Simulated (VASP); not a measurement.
# W (Im-3m) in VASP: single point with LDA

Aim: the single point of W with LDA.

All numbers are computed with VASP 6.6.1; they aren't measurements. Logs are shortened: lines on timing, memory, paths and dates and some standing lists are left out, and cuts for length are marked.

## (1) The cell of the first run

It takes space group Im-3m (No. 229, cubic). Conventional cell: a = 3.136 Å, b = 3.136 Å, c = 3.136 Å, α = 90.00°, β = 90.00°, γ = 90.00°. Within 3.6 Å of W (site symmetry m-3m) lie 14 W at 2.72 to 3.14 Å.

## (2) Single point, LDA

The input, POSCAR:

```
W
1.0
   -1.5679410113      1.5679410113      1.5679410113
    1.5679410113     -1.5679410113      1.5679410113
    1.5679410113      1.5679410113     -1.5679410113
W
1
Direct
    0.0000000000      0.0000000000      0.0000000000
```

The input, INCAR.step1:

```
  PREC = Accurate
  ENCUT = 400
  EDIFF = 1E-6
  ISMEAR = 0
  SIGMA = 0.1
  LREAL = False
  LASPH = True
  NELM = 120
  ALGO = Normal
  ISIF = 2
  LWAVE = False
  LCHARG = True
  LMAXMIX = 4
  GGA = CA
  NBANDS = 13
  GGA_COMPAT = False
  NEDOS = 2001
  LORBIT = 11
```

The input, KPOINTS.step1:

```
regular mesh
0
Gamma
  18 18 18
```

The input, INCAR.step2:

```
  PREC = Accurate
  ENCUT = 400
  EDIFF = 1E-6
  ISMEAR = -5
  SIGMA = 0.1
  LREAL = False
  LASPH = True
  NELM = 120
  ALGO = Normal
  ISIF = 2
  LWAVE = False
  LCHARG = False
  LMAXMIX = 4
  GGA = CA
  LORBIT = 11
  NBANDS = 13
  NEDOS = 2001
  ICHARG = 11
  GGA_COMPAT = False
```

The input, KPOINTS.step2:

```
regular mesh
0
Gamma
  27 27 27
```

Potentials or basis: VASP PAW LDA potentials, release 64 (W_sv).

On the command line:

```sh
$ cat potpaw_LDA.64/W_sv/POTCAR > POTCAR
$ cp INCAR.step1 INCAR
$ cp KPOINTS.step1 KPOINTS
$ mpirun -np 1 vasp_std > vasp.out
$ cp INCAR.step2 INCAR
$ cp KPOINTS.step2 KPOINTS
$ mpirun -np 1 vasp_std > vasp.out
```

OUTCAR:

```text
PREC = Accurate
   ENCUT = 400
   EDIFF = 1E-6
   ISMEAR = -5
   LREAL = False
   LASPH = True
   NELM = 120
   ISIF = 2
   GGA = CA
   LORBIT = 11
   ICHARG = 11

 ion  position               nearest neighbor table
   1  0.000  0.000  0.000-

  LATTYP: Found a body centered cubic cell.
 ALAT       =     3.1358820226

  Lattice vectors:

 A1 = (  -1.5679410113,   1.5679410113,   1.5679410113)
 A2 = (   1.5679410113,  -1.5679410113,   1.5679410113)
 A3 = (   1.5679410113,   1.5679410113,  -1.5679410113)

Analysis of symmetry for initial positions (statically):
=====================================================================
 Subroutine PRICEL returns:
 Original cell was already a primitive cell.

 Routine SETGRP: Setting up the symmetry group for a
 body centered cubic supercell.

 Subroutine GETGRP returns: Found 48 space group operations
 (whereof 48 operations were pure point group operations)
 out of a pool of 48 trial point group operations.

The static configuration has the point symmetry O_h .

Analysis of symmetry for dynamics (positions and initial velocities):
=====================================================================
 Subroutine PRICEL returns:
 Original cell was already a primitive cell.

 Routine SETGRP: Setting up the symmetry group for a
 body centered cubic supercell.

 Subroutine GETGRP returns: Found 48 space group operations
 (whereof 48 operations were pure point group operations)
 out of a pool of 48 trial point group operations.

The dynamic configuration has the point symmetry O_h .

 Subroutine INISYM returns: Found 48 space group operations
 (whereof 48 operations are pure point group operations),
 and found     1 'primitive' translations

----------------------------------------------------------------------------------------

                                     Primitive cell

  volume of cell :      15.4187

  direct lattice vectors                    reciprocal lattice vectors
    -1.567941011  1.567941011  1.567941011     0.000000000  0.318889548  0.318889548
     1.567941011 -1.567941011  1.567941011     0.318889548  0.000000000  0.318889548
     1.567941011  1.567941011 -1.567941011     0.318889548  0.318889548  0.000000000

  length of vectors
     2.715753495  2.715753495  2.715753495     0.450977923  0.450977923  0.450977923

  position of ions in fractional coordinates (direct lattice)
     0.000000000  0.000000000  0.000000000

  ion indices of the primitive-cell ions
   primitive index   ion index
                 1           1

----------------------------------------------------------------------------------------

 KPOINTS: regular mesh

Automatic generation of k-mesh.
 Grid dimensions read from file:
 generate k-points for:   27   27   27

 Generating k-lattice:

  Cartesian coordinates                     Fractional coordinates (reciprocal lattice)
     0.000000000  0.011810724  0.011810724     0.037037037  0.000000000  0.000000000
     0.011810724  0.000000000  0.011810724     0.000000000  0.037037037  0.000000000
     0.011810724  0.011810724  0.000000000     0.000000000  0.000000000  0.037037037

  Length of vectors
     0.016702886  0.016702886  0.016702886

  Shift w.r.t. Gamma in fractional coordinates (k-lattice)
     0.000000000  0.000000000  0.000000000

 TETIRR: Found  23679 inequivalent tetrahedra from   118098

 Subroutine IBZKPT returns following result:
 ===========================================

 Found    560 irreducible k-points:

 Following reciprocal coordinates:
            Coordinates               Weight
  0.000000  0.000000  0.000000      1.000000
  0.037037  0.000000  0.000000     12.000000
  0.074074  0.000000  0.000000     12.000000
  0.111111  0.000000  0.000000     12.000000
  0.148148  0.000000  0.000000     12.000000
  0.185185  0.000000  0.000000     12.000000
[... 16 lines left out ...]
  0.333333  0.037037  0.000000     48.000000
  0.370370  0.037037  0.000000     48.000000
 [... further k-points ...]
   k-points           NKPTS =    560   k-points in BZ     NKDIM =    560   number of bands    NBANDS=     13
   number of dos      NEDOS =   2001   number of ions     NIONS =      1
   total plane-waves  NPLWV =   5832
   dimension x,y,z NGX =    18 NGY =   18 NGZ =   18
   dimension x,y,z NGXF=    36 NGYF=   36 NGZF=   36
   ions per type =               1
   NGX,Y,Z   is equivalent  to a cutoff of  11.02, 11.02, 11.02 a.u.
   NGXF,Y,Z  is equivalent  to a cutoff of  22.04, 22.04, 22.04 a.u.
 SYSTEM =  unknown system
   PREC   = accura    normal or accurate (medium, high low for compatibility)
   ISTART =      0    job   : 0-new  1-cont  2-samecut
   ICHARG =     11    charge: 1-file 2-atom 10-const
   ISPIN  =      1    spin polarized calculation?
   LNONCOLLINEAR =      F non collinear calculations
   LSORBIT =      F    spin-orbit coupling
   LASPH  =      T    aspherical Exc in radial PAW
   ENCUT  =  400.0 eV  29.40 Ry    5.42 a.u.   4.43  4.43  4.43*2*pi/ulx,y,z
   NELM   =    120;   NELMIN=  2; NELMDL=  0     # of ELM steps
   EDIFF  = 0.1E-05   stopping-criterion for ELM
   LREAL  =      F    real-space projection
   EDIFFG = 0.1E-04   stopping-criterion for IOM
   NSW    =      0    number of steps for IOM
   IBRION =     -1    ionic relax: 0-MD 1-quasi-New 2-CG
   NFREE  =      0    steps in history (QN), initial steepest desc. (CG)
   ISIF   =      2    stress and relaxation
   ISYM   =      2    0-nonsym 1-usesym 2-fastsym
   POTIM  = 0.5000    time-step for ionic-motion
   TEBEG  =    0.0;   TEEND  =   0.0 temperature during run
   PSTRESS=    0.0 pullay stress
   NELECT =      14.0000    total number of electrons
   NUPDOWN=      -1.0000    fix difference up-down
   EMIN   =  10.00;   EMAX   =-10.00  energy-range for DOS
   EFERMI =   0.00;   METHOD = LEGACY
   ISMEAR =    -5;   SIGMA  =   0.10  broadening in eV -4-tet -1-fermi 0-gaus
   EFERMI_NEDOS =   21; number of points for ismear=-14 and -15
   IALGO  =     38    algorithm
   IMIX   =      4    mixing-type and parameters
     AMIX     =   0.40;   BMIX     =  1.00
     AMIX_MAG =   1.60;   BMIX_MAG =  1.00
  volume/ion in A,a.u.               =      15.42       104.05
  Fermi-wavevector in a.u.,A,eV,Ry     =   1.585262  2.995711 34.192209  2.513056
  Thomas-Fermi vector in A             =   2.684754
   LORBIT       =     11    0 simple, 1 ext, 2 COOP (PROOUT), +10 PAW based schemes
   GGA     = CA    functional components
   LHFCALC =     F    Hartree Fock is set to
   AEXX    =    0.0000 exact exchange contribution
   IVDW    =     0    specifies the selected vdW correction
   LEPSILON=     F    determine dielectric tensor
   LRPA    =     F    only Hartree local field effects (RPA)
 non-spin polarized calculation
 Fermi weights with tetrahedron method with Bloechl corrections
  energy-cutoff  :      400.00
  volume of cell :       15.42
 maximum number of plane-waves:       321
 NGX is ok and might be reduce to    18

 number of electron      14.0000009 magnetization

 Free energy of the ion-electron system (eV)
  ---------------------------------------------------
  ext. energy  EPLUGINS =         0.00000000
  ---------------------------------------------------
  free energy    TOTEN  =       -14.10483060 eV

  energy without entropy =      -14.10483060  energy(sigma->0) =      -14.10483060

 E-fermi :  11.7746     XC(G=0): -13.9860

 val. band max:       11.7604985337   @ k =   0.4074   0.0741   0.0741
 cond. band min:      11.6641953916   @ k =  -0.1481   0.1852   0.1111
 fundamental gap:     -0.0963031420
 Fermi energy:        11.7745538037

 k-point     1 :       0.0000    0.0000    0.0000
  band No.  band energies     occupation
      1     -61.9894      2.00000
      2     -25.7522      2.00000
      3     -25.7522      2.00000
      4     -25.7522      2.00000
      5       2.0318      2.00000
      6      10.4174      2.00000
      7      10.4174      2.00000
      8      10.4174      2.00000
      9      13.9793      0.00000
     10      13.9794      0.00000
     11      26.3637      0.00000
     12      26.3637      0.00000
     13      26.3637      0.00000

 k-point     2 :       0.0370    0.0000    0.0000
  band No.  band energies     occupation
      1     -61.9873      2.00000
      2     -25.7732      2.00000
      3     -25.7586      2.00000
      4     -25.7522      2.00000
      5       2.1015      2.00000
      6      10.3748      2.00000
      7      10.4092      2.00000
      8      10.4844      2.00000
      9      13.9074      0.00000
     10      13.9796      0.00000
     11      26.4250      0.00000
     12      26.4813      0.00000
     13      26.5415      0.00000

 k-point     3 :       0.0741    0.0000    0.0000
  band No.  band energies     occupation
      1     -61.9811      2.00000
      2     -25.8351      2.00000
      3     -25.7777      2.00000
      4     -25.7525      2.00000
      5       2.3070      2.00000
      6      10.2514      2.00000
      7      10.3784      2.00000
      8      10.6842      2.00000
      9      13.7215      0.00000
     10      13.9815      0.00000
     11      26.5973      0.00000
     12      26.8283      0.00000
     13      27.0399      0.00000

 k-point     4 :       0.1111    0.0000    0.0000
  band No.  band energies     occupation
      1     -61.9712      2.00000
      2     -25.9335      2.00000
      3     -25.8084      2.00000
      4     -25.7531      2.00000
      5       2.6370      2.00000
      6      10.0603      2.00000
      7      10.3092      2.00000
      8      11.0138      2.00055
      9      13.4958      0.00000
     10      13.9897      0.00000
     11      26.8417      0.00000
     12      27.3909      0.00000
     13      27.7611      0.00000

 k-point     5 :       0.1481    0.0000    0.0000
  band No.  band energies     occupation
      1     -61.9581      2.00000
      2     -26.0619      2.00000
      3     -25.8487      2.00000
      4     -25.7539      2.00000
      5       3.0716      2.00000
      6       9.8197      2.00000
      7      10.1886      2.00000
      8      11.4683      2.05322
      9      13.3143      0.00000
     10      14.0103      0.00000
     11      27.0809      0.00000
     12      28.1495      0.00000
     13      28.5413      0.00000
[... 257 lines left out ...]
 k-point    22 :       0.2963    0.0370    0.0000
  band No.  band energies     occupation
      1     -61.8795      2.00000
      2     -26.7792      2.00000
      3     -26.0825      2.00000
      4     -25.7668      2.00000
      5       5.1908      2.00000
      6       8.6216      2.00000
      7      10.0326      2.00000
      8      13.5847      0.00000
      9      14.4417      0.00000
     10      14.8782      0.00000
     11      25.5866      0.00000
     12      26.9970      0.00000
     13      33.0719      0.00000

 k-point    23 :       0.3333    0.0370    0.0000
  band No.  band energies     occupation
      1     -61.8638      2.00000
      2     -26.9148      2.00000
      3     -26.1294      2.00000
      4     -25.7678      2.00000
      5       5.3502      2.00000
      6       8.4127      2.00000
      7      10.4889      2.00000
      8      13.7806      0.00000
      9      14.5706      0.00000
     10      15.7827      0.00000
     11      24.8889      0.00000
     12      25.9014      0.00000
     13      32.3978      0.00000

 k-point    24 :       0.3704    0.0370    0.0000
  band No.  band energies     occupation
      1     -61.8506      2.00000
      2     -27.0270      2.00000
      3     -26.1685      2.00000
      4     -25.7688      2.00000
      5       5.3922      2.00000
      6       8.2440      2.00000
      7      11.0974      2.01419
      8      13.9269      0.00000
      9      14.7062      0.00000
     10      16.6623      0.00000
     11      24.2743      0.00000
     12      24.8828      0.00000
     13      31.0700      0.00000

 [... further k-points ...]
[... 5 lines left out ...]
  --------------------------------------------------------------------------------------
  -------------------------------------------------------------------------------------
  Total        0.1623816      0.1623816      0.1623816      0.0000000     -0.0000000      0.0000000
  in kB       16.8732263     16.8732263     16.8732263      0.0000000     -0.0000000      0.0000000
  external PRESSURE =      16.8732263 kB  Pullay stress =       0.0000000 kB

 VOLUME and BASIS-vectors are now :
 -----------------------------------------------------------------------------
  energy-cutoff  :      400.00
  volume of cell :       15.42
      direct lattice vectors                 reciprocal lattice vectors
    -1.567941011  1.567941011  1.567941011     0.000000000  0.318889548  0.318889548
     1.567941011 -1.567941011  1.567941011     0.318889548  0.000000000  0.318889548
     1.567941011  1.567941011 -1.567941011     0.318889548  0.318889548  0.000000000

 POSITION                                       TOTAL-FORCE (eV/Angst)
 -----------------------------------------------------------------------------------
      0.00000      0.00000      0.00000        -0.000000     -0.000000     -0.000000
 -----------------------------------------------------------------------------------
    total drift:                                0.000000      0.000000     -0.000000

  FREE ENERGIE OF THE ION-ELECTRON SYSTEM (eV)
  ---------------------------------------------------
  free  energy   TOTEN  =       -14.1048305990 eV

  energy  without entropy=      -14.1048305990  energy(sigma->0) =      -14.10483060

 total charge

# of ion       s       p       d       tot
------------------------------------------
    1        2.413   6.351   3.428  12.191
```

Run time: 46 s. Hardware: 1 thread of Intel Xeon 8481C, shared host; peak memory 0.23 GiB.

What came out:

```yaml
Valence_electrons_inside_the_program's_atomic_spheres: W 12.19
```

Caveat: spin-orbit coupling is left out, which moves the levels of the heavy elements.
